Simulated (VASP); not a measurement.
# K: single point with PBEsol

Crystal: K.

```
K
1.0
     2.57488   -4.20616    0.00676
     2.57488    4.20616   -0.00676
     0.00000   -0.01305    8.14880
K
2
Direct
  0.82495 0.17505 0.24377
  0.17505 0.82495 0.75623
```

This cell differs from its parent crystal: strained and its atoms moved.

* Program: VASP 6.6.1
* Task: single point
* Functional: PBEsol
* Potentials or basis: VASP PAW PBE potentials, release 64 (K_sv)
* Cutoff: 520 eV
* k mesh: 8 × 8 × 6
* Occupations: gaussian, width 0.1 eV
* Spin: no spin polarisation
* Dipole correction: no
* Further INCAR settings: ALGO = Normal; EDIFF = 1e-06; NBANDS = 16

| Item | Value |
| --- | --- |
| Pressure | -0.5 GPa |
| Largest force | 0.022 eV/Å |
| Band gap on the k mesh | zero (bands 9 and 10 overlap by 2.28 eV) |

Forces on the atoms (eV/Å):
```
K    0.000  0.003  0.022
K    0.000 -0.003 -0.022
```

Stress tensor (GPa, compression positive):
```
-0.56  0.00  0.00
 0.00 -0.47  0.00
 0.00  0.00 -0.59
```

Levels at points of the mesh, in eV from the Fermi level:
```tsv
k point	band 7	band 8	band 9	band 10	band 11	band 12
(0.00, 0.00, 0.00)	-15.64	-15.64	-1.91	0.31	0.50	3.68
(0.50, 0.00, 0.00)	-15.65	-15.65	0.05	0.18	1.66	1.95
(0.50, 0.50, 0.00)	-15.65	-15.65	0.22	0.35	1.69	1.92
(0.00, 0.00, 0.50)	-15.64	-15.64	-1.32	-1.25	2.56	2.67
(0.50, 0.00, 0.50)	-15.65	-15.65	0.55	0.56	0.71	0.72
(0.50, 0.50, 0.50)	-15.65	-15.65	0.71	0.73	0.86	0.88
```

Wall time 9.3 min on 1 thread of Intel(R) Xeon(R) Platinum 8259CL CPU @ 2.50GHz (Skylake/Cascade Lake), with other jobs on the host, peak memory 0.46 GiB.

Caveat: the cell differs from its parent crystal (strained and its atoms moved); the PAW data sets were made with another functional, which shifts forces and pressure a little.
